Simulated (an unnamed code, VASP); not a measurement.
**Cu5Mo: VASP beside the unnamed code**

```xyz
6
Lattice="2.6001 0.0000 0.0000 0.0000 2.6001 0.0000 0.0000 0.0000 11.1679" Properties=species:S:1:pos:R:3 pbc="T T T"
Cu    1.3000    1.3000    3.8098
Cu    1.3000    1.3000    7.3581
Cu    0.0000    0.0000    2.0200
Cu    0.0000    0.0000    9.1479
Cu    0.0000    0.0000    5.5839
Mo    1.3000    1.3000    0.0000
```

Change from the starting cell: species swapped into the Hf5Pb type (P4/mmm, No. 123).

Alike in both runs: task single point; functional PBE; k mesh 6 × 6 × 2; occupations gaussian, width 0.1 eV; collinear spin.

```csv
,VASP,unnamed code
version,VASP 6.6.1,unnamed code
potentials or method,"VASP PAW PBE potentials, release 64 (Cu, Mo_sv)","scalar-relativistic, plane waves, PAW"
plane-wave cutoff (eV),520,420
valence electrons in the cell,69,109
```

|  | VASP | unnamed code | unnamed code less VASP |
| --- | --- | --- | --- |
| gap on the k mesh at the Fermi level (eV) | none | none | - |
| pressure (GPa) | 0.7 | 0.0 | -0.70 |
| traceless stress, the component that is largest in VASP (GPa) | 0.51 | 0.60 | +0.092 |
| rms of the force components (eV/Å) | 0.032 | 0.031 | -0.0015 |
| net moment per atom (μB) | 0.00 | 0.00 | 0.000 |

Atom by atom the forces differ by 0.004 eV/Å (rms over components). A gap of «none» marks a metal or a gap that the smearing closes. VASP's potentials hold 69 valence electrons a cell and the unnamed code's 109, so a difference there can come from the potentials and not from the codes. The unnamed code's warnings: seeded moment not kept.

The k mesh is coarse, so the values compare programs but aren't converged.

How long it took:

- unnamed code: 18 s of wall time on 1 thread of an Intel Xeon Platinum 8488C (Sapphire Rapids), started by `dft run input.yaml --threads 1 --pin off --max-ram 2560MiB --backend cpu --events-out ev --progress --plain --runs-dir out`.

Each time is that of a single run on a host shared with other jobs, which can slow it. A time includes anything else that the run computed. The unnamed code was a development build. These times show the scale of the cost.
